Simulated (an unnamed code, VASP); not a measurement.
**VO2 in VASP and in the unnamed code**

Contents of POSCAR:

```
VO2
1.0
    4.5170000000      0.0000000000      0.0000000000
    0.0000000000      4.5170000000      0.0000000000
    0.0000000000      0.0000000000      2.8720000000
O V
4 2
Direct
    0.3000000000      0.3000000000      0.0000000000
    0.2000000000      0.8000000000      0.5000000000
    0.7000000000      0.7000000000      0.0000000000
    0.8000000000      0.2000000000      0.5000000000
    0.0000000000      0.0000000000      0.0000000000
    0.5000000000      0.5000000000      0.5000000000
```

Contents of INCAR.step1:

```
ALGO     = Normal         # electronic algorithm
EDIFF    = 1E-5           # SCF threshold, eV
ENCUT    = 660            # plane-wave cutoff, eV
GGA      = PE             # functional
GGA_COMPAT= False        
ISMEAR   = 0              # smearing method
ISPIN    = 2              # spin polarisation
LASPH    = True           # aspherical terms in the spheres
LCHARG   = False          # write CHGCAR
LDAU     = True           # DFT+U
LDAUJ    = 0 0          
LDAUL    = -1 2           # shell
LDAUTYPE = 2            
LDAUU    = 0 3.25         # U, eV
LMAXMIX  = 4              # l up to which the mixer works
LREAL    = False          # projectors in reciprocal space
LWAVE    = True           # write WAVECAR
MAGMOM   = 0 0 0 0 0.06 0.06 # initial moments
NBANDS   = 38             # bands
NELM     = 200            # most SCF steps
PREC     = Accurate       # precision mode
SIGMA    = 0.05           # smearing width, eV
```

INCAR.step2

```
ALGO     = Normal         # electronic algorithm
EDIFF    = 1E-6           # SCF threshold, eV
ENCUT    = 660            # plane-wave cutoff, eV
GGA_COMPAT= False        
ISIF     = 2              # what is computed and relaxed
ISMEAR   = 0              # smearing method
ISPIN    = 2              # spin polarisation
ISTART   = 1            
LASPH    = True           # aspherical terms in the spheres
LCHARG   = True           # write CHGCAR
LDAU     = True           # DFT+U
LDAUJ    = 0 0          
LDAUL    = -1 2           # shell
LDAUPRINT= 1            
LDAUTYPE = 2            
LDAUU    = 0 3.25         # U, eV
LELF     = True           # ELF
LMAXMIX  = 4              # l up to which the mixer works
LMIXTAU  = True         
LORBIT   = 11             # projections on sites
LREAL    = False          # projectors in reciprocal space
LVHAR    = True         
LWAVE    = False          # write WAVECAR
MAGMOM   = 0 0 0 0 0.06 0.06 # initial moments
METAGGA  = R2SCAN         # meta-GGA
NBANDS   = 38             # bands
NELM     = 200            # most SCF steps
PREC     = Accurate       # precision mode
SIGMA    = 0.05           # smearing width, eV
```

The input KPOINTS:

```
k-points
0
Gamma
  4 4 7
```

Input for the unnamed code:

```yaml
crystal:
  lattice:
    - [4.517, 0.0, 0.0]
    - [0.0, 4.517, 0.0]
    - [0.0, 0.0, 2.872]
  atoms:
    - { symbol: O, position: [0.3, 0.3, 0.0] }
    - { symbol: O, position: [0.2, 0.8, 0.5] }
    - { symbol: O, position: [0.7, 0.7, 0.0] }
    - { symbol: O, position: [0.8, 0.2, 0.5] }
    - { symbol: V, position: [0.0, 0.0, 0.0], spin: 0.06 }
    - { symbol: V, position: [0.5, 0.5, 0.5], spin: 0.06 }
magnetization:
  spin_polarized: true
hamiltonian:
  xc: r2scan
  pseudopotentials: { kind: paw }
  hubbard: { sites: [{ species: V, l: d, u_eff: 3.25 }] }
basis:
  ecutwfc: 500
kpoints:
  mp_grid: { grid: [4, 4, 7] }
scf:
  occupations: { method: gaussian, width: 0.05 }
  lower_state_search: "off"
output:
  forces: true
  stress: true
```

Change from the starting cell: parallel moments scaled by 0.03, plain SCF.

Alike in both runs: task single point; functional r2SCAN; k mesh 4 × 4 × 7; occupations gaussian, width 0.05 eV; collinear spin; Hubbard terms V d U = 3.25 eV.

|  | VASP | unnamed code |
| --- | --- | --- |
| version | VASP 6.6.1 | unnamed code |
| potentials or method | VASP PAW PBE potentials, release 64 (O, V_sv) | PAW, plane waves, scalar-relativistic |
| plane-wave cutoff (eV) | 660 | 500 |
| valence electrons in the cell | 50 | 50 |

```tsv
	VASP	unnamed code	unnamed code less VASP
pressure (GPa)	9.3	4.0	-5.30
traceless stress, the component that is largest in VASP (GPa)	11.67	0.81	-10.857
rms of the force components (eV/Å)	0.149	0.116	-0.0331
net moment per atom (μB)	0.33	0.33	0.000
size of the moment on the site where the two differ most (μB)	0.05	0.14	+0.098
```

VASP's potentials were made for PBE, not for r2SCAN. Site moments also hang on the region over which each program counts them. The programs project onto different local orbitals, so the same U acts differently, and such runs can settle in different states. Atom by atom the forces differ by 0.033 eV/Å (rms over components). The unnamed code's warnings: filled band counts differ across k points, lower free energy seen, stability check not made.

Run times:

- unnamed code: 16 s of wall time on 2 threads of an Intel Xeon Platinum 8488C (Sapphire Rapids), started by `dft run input.yaml --threads 2 --pin off --max-ram 5120MiB --backend cpu --events-out ev --progress --plain --runs-dir out`.

Each run was timed once on a host shared with other jobs, which can slow it. A time includes anything else that the run computed. The unnamed code was a development build.
